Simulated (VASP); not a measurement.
A run of VASP 6.6.1:

File POSCAR:

```
Zr
1.0
    3.2320000000      0.0000000000      0.0000000000
   -1.6160000000      2.7989940000      0.0000000000
    0.0000000000      0.0000000000      5.1470000000
Zr
2
Direct
    0.3333333333      0.6666666667      0.2500000000
    0.6666666667      0.3333333333      0.7500000000
```

Contents of INCAR.step1:

```
PREC = Accurate ; ENCUT = 550
ISMEAR = 0 ; SIGMA = 0.02
LREAL = False ; LASPH = True
NELM = 120 ; GGA = PE
ALGO = Normal ; EDIFF = 1E-5
LWAVE = True ; LCHARG = False
GGA_COMPAT = False ; IBRION = 2
ISIF = 3 ; EDIFFG = -0.005
NELMIN = 4 ; NSW = 100
```

The input INCAR.step2:

```
PREC = Accurate ; ENCUT = 550
EDIFF = 1E-7 ; ISMEAR = 0
SIGMA = 0.02 ; LREAL = False
LASPH = True ; NELM = 120
ALGO = Normal ; ISIF = 3
LWAVE = False ; LCHARG = False
METAGGA = R2SCAN ; LMIXTAU = True
IBRION = 2 ; NSW = 80
EDIFFG = -0.03 ; ISTART = 1
GGA_COMPAT = False ; NELMIN = 4
```

The input KPOINTS:

```
regular mesh
0
Gamma
  8 8 5
```

Potentials or basis: VASP PAW PBE potentials, release 64 (Zr_sv).

Run with:

```console
$ cat potpaw_PBE.64/Zr_sv/POTCAR > POTCAR
$ cp INCAR.step1 INCAR
$ mpirun -np 1 vasp_std > vasp.out
$ cp INCAR.step2 INCAR
$ mpirun -np 1 vasp_std > vasp.out
```

Hardware: 1 thread of Intel(R) Xeon(R) Processor (Emerald Rapids) (shared host).

Question: How long does it take, and how much memory?

Answer: Run time: 5.5 min on 1 thread of Intel(R) Xeon(R) Processor (Emerald Rapids), with other jobs on the host, peak memory 0.2 GiB. Counts: k points 30, ion steps 3.
